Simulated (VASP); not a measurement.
Crystal: Nd3Si2I.

```xyz
6
Lattice="5.6596 0.0000 0.0000 0.0000 5.6596 0.0000 0.0000 0.0000 5.4498" Properties=species:S:1:pos:R:3 pbc="T T T"
Nd    0.0000    2.8298    0.0086
Nd    2.8298    0.0000    5.4412
Nd    2.8298    2.8298    2.7249
Si    0.0000    0.0000    1.4239
Si    0.0000    0.0000    4.0259
I     2.8298    2.8298    0.0000
```

The cell was built from a structure type or drawn by symmetry, and may not be a known phase.

```yaml
Program: VASP 6.6.1
Task: relaxation of cell and atoms
Functional: PBE
Potentials_or_basis: VASP PAW PBE potentials, release 64 (Nd_3, Si, I), 4f in core
Cutoff: 500 eV
k_mesh: 2 × 2 × 2
Occupations: gaussian, width 0.15 eV
Spin: no spin polarisation
```

At the start: pressure 7.7 GPa; volume 29.09 Å³/atom.

Question: How do energy, volume and symmetry change on relaxing?

Answer: Over 30 steps the energy falls by 143.6 meV/atom and the volume is 34.47 Å³/atom (+18.5 %); space group P4/mmm (No. 123, to 0.1 Å) before and after.

Step by step:
| step | energy change (eV) | largest force (eV/Å) | pressure (GPa) | volume (Å³) |
| --- | --- | --- | --- | --- |
| 1 | 0.0000 | 0.1580 | 7.71 | 174.56 |
| 2 | -0.3006 | 0.2409 | -3.35 | 212.40 |
| 3 | -0.4789 | 0.1246 | -0.02 | 196.59 |
| 4 | -0.4788 | 0.1203 | 0.10 | 196.13 |
| 5 | -0.4851 | 0.2155 | 0.11 | 196.36 |
| 6 | -0.4861 | 0.2692 | 0.13 | 196.48 |
| 7 | -0.4921 | 0.3444 | 0.03 | 197.07 |
| 8 | -0.5145 | 0.4990 | -0.27 | 198.85 |
| 9 | -0.5394 | 0.3771 | -0.77 | 202.40 |
| 10 | -0.5397 | 0.4227 | -0.70 | 201.80 |
| 11 | -0.5417 | 0.4093 | -0.70 | 201.88 |
| 12 | -0.5469 | 0.3677 | -0.71 | 202.13 |
| 13 | -0.5545 | 0.2785 | -0.72 | 202.63 |
| 14 | -0.5559 | 0.0715 | -0.67 | 203.62 |
| 15 | -0.5577 | 0.1688 | -0.70 | 203.18 |
| 16 | -0.5682 | 0.1600 | -0.63 | 202.92 |
| 17 | -0.5970 | 0.1542 | -0.40 | 202.15 |
| 18 | -0.6482 | 0.1741 | 0.14 | 200.59 |
| 19 | -0.7295 | 0.1072 | 1.45 | 197.39 |
| 20 | -0.6070 | 0.8705 | 5.06 | 190.68 |
| 21 | -0.7532 | 0.0199 | 2.09 | 195.84 |
| 22 | -0.7539 | 0.1422 | 2.60 | 194.70 |
| 23 | -0.7748 | 0.1694 | 2.48 | 195.61 |
| 24 | -0.7962 | 0.2145 | 2.35 | 197.54 |
| 25 | -0.8240 | 0.1148 | 1.72 | 199.64 |
| 26 | -0.8578 | 0.1394 | 0.03 | 206.05 |
| 27 | -0.8578 | 0.1335 | 0.07 | 205.87 |
| 28 | -0.8583 | 0.1246 | 0.07 | 205.97 |
| 29 | -0.8597 | 0.0967 | 0.06 | 206.25 |
| 30 | -0.8616 | 0.0345 | 0.05 | 206.81 |

Final structure:
```
CELL_PARAMETERS angstrom
5.85068 0.00000 0.00000
0.00000 5.85068 0.00000
0.00000 0.00000 6.04166
ATOMIC_POSITIONS crystal
Nd 0.00000 0.50000 0.00339
Nd 0.50000 0.00000 0.99661
Nd 0.50000 0.50000 0.50000
Si 0.00000 0.00000 0.19676
Si 0.00000 0.00000 0.80324
I 0.50000 0.50000 0.00000
```

Caveat: the k points lie up to 0.54 Å⁻¹ apart in the final cell, too coarse for converged energies and pressures of a metal; the volume moved by over 15 % at a fixed basis, so the end points are rough; the run has no spin polarisation; the relaxation stopped at a loose force limit of 0.08 eV/Å, so its end isn't a converged minimum.

Timing: the PBE cell relaxation behind this (6 atoms in its input) took 6.4 min (wall time) on one MPI rank of Intel Xeon 6975P-C (Granite Rapids). Launch command: `mpirun -np 1 vasp_std > vasp.out`. The host was shared with other jobs.
